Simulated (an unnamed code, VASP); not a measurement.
## NaSnH3: VASP beside the unnamed code

```xyz
5
Lattice="4.2370 0.0000 0.0000 0.0000 4.2370 0.0000 0.0000 0.0000 4.2370" Properties=species:S:1:pos:R:3 pbc="T T T"
Na    2.1185    2.1185    2.1185
Sn    0.0000    0.0000    0.0000
H     0.0000    0.0000    2.1185
H     2.1185    0.0000    0.0000
H     0.0000    2.1185    0.0000
```

Alike in both runs: functional r2SCAN; k mesh 5 × 5 × 5; occupations fermi-dirac, width 0.0151 eV; no spin polarisation.

The unnamed code relaxed the structure, and its values are those at the end. VASP's run is a single point on that final structure, the one shown.

|  | VASP | unnamed code |
| --- | --- | --- |
| version | VASP 6.6.1 | unnamed code |
| potentials or method | VASP PAW PBE potentials, release 64 (Na_pv, Sn_d, H) | PAW plane waves |
| plane-wave cutoff (eV) | 550 | 500 |
| valence electrons in the cell | 24 | 26 |

The unnamed code gave:

* gap on the k mesh at the Fermi level (eV): none
* pressure (GPa): 0.0

Task: Estimate VASP's values.

Result: gap on the k mesh at the Fermi level (eV): none; pressure (GPa): -0.1.

VASP's potentials were made for PBE, not for r2SCAN. A gap of «none» marks a metal or a gap that the smearing closes. The functional is the same, so the differences come from potentials, cutoffs and numerics. VASP's potentials hold 24 valence electrons a cell and the unnamed code's 26, so a difference there can come from the potentials and not from the codes.

How long it took:

|  | VASP | unnamed code |
| --- | --- | --- |
| wall time | not given | 19 s |
| run on | 1 core | 1 thread |
| processor | Intel Xeon 8481C | Arm Neoverse V2 |
| launch command | `mpirun -np 1 vasp_std > vasp.out` | `dft run input.yaml --threads 1 --pin off --max-ram 2560MiB --backend cpu --events-out ev --progress --plain --runs-dir out` |

Each run was timed once on a host shared with other jobs, which can slow it. The unnamed code's time covers its whole relaxation, of 9 steps. The unnamed code was a development build.
